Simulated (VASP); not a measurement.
# WSeS in VASP: single point with PBEsol+D4

Aim: the single point of WSeS with PBEsol+D4.

All numbers are computed with VASP 6.6.1; they aren't measurements. Logs are shortened: lines on timing, memory, paths and dates and some standing lists are left out, and cuts for length are marked.

## (1) The cell of the first run

The cell holds a slab with vacuum, 3 atoms: a = 3.220 Å, b = 3.220 Å, c = 24.760 Å, α = 90.00°, β = 90.00°, γ = 120.00°.

## (2) Single point, PBEsol+D4

File INCAR:

```
PREC = Accurate
ENCUT = 400
EDIFF = 1E-6
ISMEAR = 0
SIGMA = 0.04
LREAL = F
LASPH = T
NELM = 120
ALGO = Normal
ISIF = 2
LWAVE = F
LCHARG = F
LDIPOL = T
IDIPOL = 3
DIPOL = 0.5 0.5 0.629
GGA = PS
IVDW = 13
NBANDS = 20
GGA_COMPAT = F
NELMDL = -8
```

File KPOINTS:

```
Automatic mesh
0
Gamma
  12 12 1
```

File POSCAR:

```
WSeS
1.0
    3.2196941281      0.0000000000      0.0000000000
   -1.6098470640      2.7883369073      0.0000000000
    0.0000000000      0.0000000000     24.7600000000
Se W S
1 1 1
Direct
    0.3333333333      0.6666666667      0.5629139754
    0.6666666667      0.3333333333      0.6315786969
    0.3333333333      0.6666666667      0.6932085035
```

Potentials or basis: VASP PAW PBE potentials, release 64 (Se, W_sv, S).

Launch:

```console
cat potpaw_PBE.64/Se/POTCAR potpaw_PBE.64/W_sv/POTCAR potpaw_PBE.64/S/POTCAR > POTCAR
mpirun -np 1 vasp_std > vasp.out
```

OUTCAR:

```text
PREC = Accurate
   ENCUT = 400
   EDIFF = 1E-6
   ISMEAR = 0
   LREAL = F
   LASPH = T
   NELM = 120
   ISIF = 2
   GGA = PS
   IVDW = 13
   NELMDL = -8

 ion  position               nearest neighbor table
   1  0.333  0.667  0.563-   2 2.52   2 2.52   2 2.52
   2  0.667  0.333  0.632-   3 2.40   3 2.40   3 2.40   1 2.52   1 2.52   1 2.52
   3  0.333  0.667  0.693-   2 2.40   2 2.40   2 2.40

  LATTYP: Found a hexagonal cell.
 ALAT       =     3.2196941281
 C/A-ratio  =     7.6901714930

  Lattice vectors:

 A1 = (   3.2196941281,   0.0000000000,   0.0000000000)
 A2 = (  -1.6098470640,   2.7883369073,   0.0000000000)
 A3 = (   0.0000000000,   0.0000000000,  24.7600000000)

Analysis of symmetry for initial positions (statically):
=====================================================================
 Subroutine PRICEL returns:
 Original cell was already a primitive cell.

 Routine SETGRP: Setting up the symmetry group for a
 hexagonal supercell.

 Subroutine GETGRP returns: Found  6 space group operations
 (whereof  6 operations were pure point group operations)
 out of a pool of 24 trial point group operations.

The static configuration has the point symmetry C_3v.

Analysis of symmetry for dynamics (positions and initial velocities):
=====================================================================
 Subroutine PRICEL returns:
 Original cell was already a primitive cell.

 Routine SETGRP: Setting up the symmetry group for a
 hexagonal supercell.

 Subroutine GETGRP returns: Found  6 space group operations
 (whereof  6 operations were pure point group operations)
 out of a pool of 24 trial point group operations.

The dynamic configuration has the point symmetry C_3v.

 Subroutine INISYM returns: Found  6 space group operations
 (whereof  6 operations are pure point group operations),
 and found     1 'primitive' translations

----------------------------------------------------------------------------------------

                                     Primitive cell

  volume of cell :     222.2852

  direct lattice vectors                    reciprocal lattice vectors
     3.219694128  0.000000000  0.000000000     0.310588509  0.179318360  0.000000000
    -1.609847064  2.788336907  0.000000000     0.000000000  0.358636719  0.000000000
     0.000000000  0.000000000 24.760000000     0.000000000  0.000000000  0.040387722

  length of vectors
     3.219694128  3.219694128 24.760000000     0.358636719  0.358636719  0.040387722

  position of ions in fractional coordinates (direct lattice)
     0.333333333  0.666666667  0.562913975
     0.666666667  0.333333333  0.631578697
     0.333333333  0.666666667  0.693208504

  ion indices of the primitive-cell ions
   primitive index   ion index
                 1           1
                 2           2
                 3           3

----------------------------------------------------------------------------------------

 KPOINTS: Automatic mesh

Automatic generation of k-mesh.
 Grid dimensions read from file:
 generate k-points for:   12   12    1

 Generating k-lattice:

  Cartesian coordinates                     Fractional coordinates (reciprocal lattice)
     0.025882376  0.014943197  0.000000000     0.083333333  0.000000000  0.000000000
     0.000000000  0.029886393  0.000000000     0.000000000  0.083333333  0.000000000
     0.000000000  0.000000000  0.040387722     0.000000000  0.000000000  1.000000000

  Length of vectors
     0.029886393  0.029886393  0.040387722

  Shift w.r.t. Gamma in fractional coordinates (k-lattice)
     0.000000000  0.000000000  0.000000000

 Subroutine IBZKPT returns following result:
 ===========================================

 Found     19 irreducible k-points:

 Following reciprocal coordinates:
            Coordinates               Weight
  0.000000  0.000000  0.000000      1.000000
  0.083333 -0.000000  0.000000      6.000000
  0.166667 -0.000000  0.000000      6.000000
  0.250000 -0.000000  0.000000      6.000000
  0.333333 -0.000000  0.000000      6.000000
  0.416667 -0.000000  0.000000      6.000000
[... 11 lines left out ...]
  0.333333  0.250000  0.000000     12.000000
  0.333333  0.333333  0.000000      2.000000
   k-points           NKPTS =     19   k-points in BZ     NKDIM =     19   number of bands    NBANDS=     20
   number of dos      NEDOS =    301   number of ions     NIONS =      3
   total plane-waves  NPLWV =  93312
   dimension x,y,z NGX =    24 NGY =   24 NGZ =  162
   dimension x,y,z NGXF=    48 NGYF=   48 NGZF=  324
   ions per type =               1   1   1
   NGX,Y,Z   is equivalent  to a cutoff of  12.39, 12.39, 10.88 a.u.
   NGXF,Y,Z  is equivalent  to a cutoff of  24.78, 24.78, 21.75 a.u.
 SYSTEM =  unknown system
   PREC   = accura    normal or accurate (medium, high low for compatibility)
   ISTART =      0    job   : 0-new  1-cont  2-samecut
   ICHARG =      2    charge: 1-file 2-atom 10-const
   ISPIN  =      1    spin polarized calculation?
   LNONCOLLINEAR =      F non collinear calculations
   LSORBIT =      F    spin-orbit coupling
   LASPH  =      T    aspherical Exc in radial PAW
   ENCUT  =  400.0 eV  29.40 Ry    5.42 a.u.   5.25  5.25 40.38*2*pi/ulx,y,z
   NELM   =    120;   NELMIN=  2; NELMDL= -8     # of ELM steps
   EDIFF  = 0.1E-05   stopping-criterion for ELM
   LREAL  =      F    real-space projection
   EDIFFG = 0.1E-04   stopping-criterion for IOM
   NSW    =      0    number of steps for IOM
   IBRION =     -1    ionic relax: 0-MD 1-quasi-New 2-CG
   NFREE  =      0    steps in history (QN), initial steepest desc. (CG)
   ISIF   =      2    stress and relaxation
   ISYM   =      2    0-nonsym 1-usesym 2-fastsym
   POTIM  = 0.5000    time-step for ionic-motion
   TEBEG  =    0.0;   TEEND  =   0.0 temperature during run
   PSTRESS=    0.0 pullay stress
   NELECT =      26.0000    total number of electrons
   NUPDOWN=      -1.0000    fix difference up-down
   EMIN   =  10.00;   EMAX   =-10.00  energy-range for DOS
   EFERMI =   0.00;   METHOD = LEGACY
   ISMEAR =     0;   SIGMA  =   0.04  broadening in eV -4-tet -1-fermi 0-gaus
   EFERMI_NEDOS =   21; number of points for ismear=-14 and -15
   IALGO  =     38    algorithm
   IMIX   =      4    mixing-type and parameters
     AMIX     =   0.40;   BMIX     =  1.00
     AMIX_MAG =   1.60;   BMIX_MAG =  1.00
  volume/ion in A,a.u.               =      74.10       500.02
  Fermi-wavevector in a.u.,A,eV,Ry     =   0.800625  1.512962  8.721338  0.641000
  Thomas-Fermi vector in A             =   1.907956
   LORBIT       =      0    0 simple, 1 ext, 2 COOP (PROOUT), +10 PAW based schemes
   GGA     = PS    functional components
   LHFCALC =     F    Hartree Fock is set to
   AEXX    =    0.0000 exact exchange contribution
   IVDW    =    13    specifies the selected vdW correction
   LEPSILON=     F    determine dielectric tensor
   LRPA    =     F    only Hartree local field effects (RPA)
 non-spin polarized calculation
 Gauss-broadening in eV      SIGMA  =   0.04
  energy-cutoff  :      400.00
  volume of cell :      222.29
 maximum number of plane-waves:      4061
 NGX is ok and might be reduce to    24
   NGX = 11   NGY = 11   NGZ = 81

 dipolmoment           0.000000      0.000000     -0.000021 electrons x Angstroem

 number of electron      26.0000004 magnetization

 dipolmoment           0.000000      0.000000      0.033512 electrons x Angstroem

 Free energy of the ion-electron system (eV)
  ---------------------------------------------------
  ext. energy  EPLUGINS =         0.00000000
  ---------------------------------------------------
  free energy    TOTEN  =       -24.21158833 eV

  energy without entropy =      -24.21158833  energy(sigma->0) =      -24.21158833

 E-fermi :  -2.1622     XC(G=0):  -3.2078

 val. band max:       -2.4693426378   @ k =   0.3333   0.3333   0.0000
 cond. band min:      -0.6982810743   @ k =   0.3333   0.3333   0.0000
 fundamental gap:      1.7710615634
 Fermi energy:        -2.1622344513

 k-point     1 :       0.0000    0.0000    0.0000
  band No.  band energies     occupation
      1     -76.3721      2.00000
      2     -40.6370      2.00000
      3     -40.4765      2.00000
      4     -40.4765      2.00000
      5     -17.3562      2.00000
      6     -15.7748      2.00000
[... 12 lines left out ...]
     19       2.7759      0.00000
     20       3.0139      0.00000

 k-point     2 :       0.0833   -0.0000    0.0000
  band No.  band energies     occupation
      1     -76.3712      2.00000
      2     -40.6332      2.00000
      3     -40.4969      2.00000
      4     -40.4813      2.00000
      5     -17.2435      2.00000
      6     -15.7250      2.00000
[... 12 lines left out ...]
     19       3.0636      0.00000
     20       3.1529      0.00000

 k-point     3 :       0.1667   -0.0000    0.0000
  band No.  band energies     occupation
      1     -76.3685      2.00000
      2     -40.6229      2.00000
      3     -40.5522      2.00000
      4     -40.4942      2.00000
      5     -16.9209      2.00000
      6     -15.5833      2.00000
[... 12 lines left out ...]
     19       3.5301      0.00000
     20       3.5739      0.00000

 k-point     4 :       0.2500   -0.0000    0.0000
  band No.  band energies     occupation
      1     -76.3650      2.00000
      2     -40.6269      2.00000
      3     -40.6088      2.00000
      4     -40.5118      2.00000
      5     -16.4363      2.00000
      6     -15.3747      2.00000
[... 314 lines left out ...]
 k-point    18 :       0.3333    0.2500    0.0000
  band No.  band energies     occupation
      1     -76.3565      2.00000
      2     -40.7223      2.00000
      3     -40.6328      2.00000
      4     -40.5753      2.00000
      5     -14.9818      2.00000
      6     -14.7464      2.00000
[... 12 lines left out ...]
     19       5.0460      0.00000
     20       6.4084      0.00000

 k-point    19 :       0.3333    0.3333    0.0000
  band No.  band energies     occupation
      1     -76.3560      2.00000
      2     -40.6991      2.00000
      3     -40.6684      2.00000
      4     -40.5734      2.00000
      5     -14.8879      2.00000
      6     -14.6970      2.00000
[... 12 lines left out ...]
     19       4.3930      0.00000
     20       6.7064      0.00000

------------------------ aborting loop because EDIFF is reached ----------------------------------------

 vacuum level on the upper side and lower side of the slab       (xc-potential included)         0.323        -0.337

  DFT-D4 for vdW energy calculation

  Edisp (eV):   -0.54561

  FORCE on cell =-STRESS in cart. coord.  units (eV):
  Direction    XX          YY          ZZ          XY          YZ          ZX
  --------------------------------------------------------------------------------------
  -------------------------------------------------------------------------------------
  Total      -0.80112    -0.80112     0.09549    -0.00000     0.00000    -0.00000
  in kB      -5.77426    -5.77426     0.68824    -0.00000     0.00000    -0.00000
  external pressure =       -3.62 kB  Pullay stress =        0.00 kB

 VOLUME and BASIS-vectors are now :
 -----------------------------------------------------------------------------
  energy-cutoff  :      400.00
  volume of cell :      222.29
      direct lattice vectors                 reciprocal lattice vectors
     3.219694128  0.000000000  0.000000000     0.310588509  0.179318360  0.000000000
    -1.609847064  2.788336907  0.000000000     0.000000000  0.358636719  0.000000000
     0.000000000  0.000000000 24.760000000     0.000000000  0.000000000  0.040387722

 POSITION                                       TOTAL-FORCE (eV/Angst)
 -----------------------------------------------------------------------------------
     -0.00000      1.85889     13.93775         0.000000     -0.000000     -0.042167
      1.60985      0.92945     15.63789        -0.000000      0.000000      0.013174
     -0.00000      1.85889     17.16384         0.000000     -0.000000      0.028993
 -----------------------------------------------------------------------------------
    total drift:                               -0.000000      0.000000      0.000436

  FREE ENERGIE OF THE ION-ELECTRON SYSTEM (eV)
  ---------------------------------------------------
  free  energy   TOTEN  =       -24.7571958050 eV

  energy  without entropy=      -24.7571958050  energy(sigma->0) =      -24.75719580

 vacuum level on the upper side and lower side of the slab         3.320         2.614
```

Wall time 1.9 min (1 thread of Intel Xeon 8481C, shared host); peak memory 0.32 GiB.

What came out:

* Free energy: -24.7572 eV
* Largest force: 0.042 eV/Å
* Band gap on the k mesh: 1.77 eV
* Dispersion energy per atom: -0.182 eV

Forces in eV/Å, atoms in the order of the input:
```
Se   0.000  0.000 -0.042
W    0.000  0.000  0.013
S    0.000  0.000  0.029
```

Caveat: the PAW data sets were made with another functional, which shifts forces and pressure a little; spin-orbit coupling is left out, which moves the levels of the heavy elements.
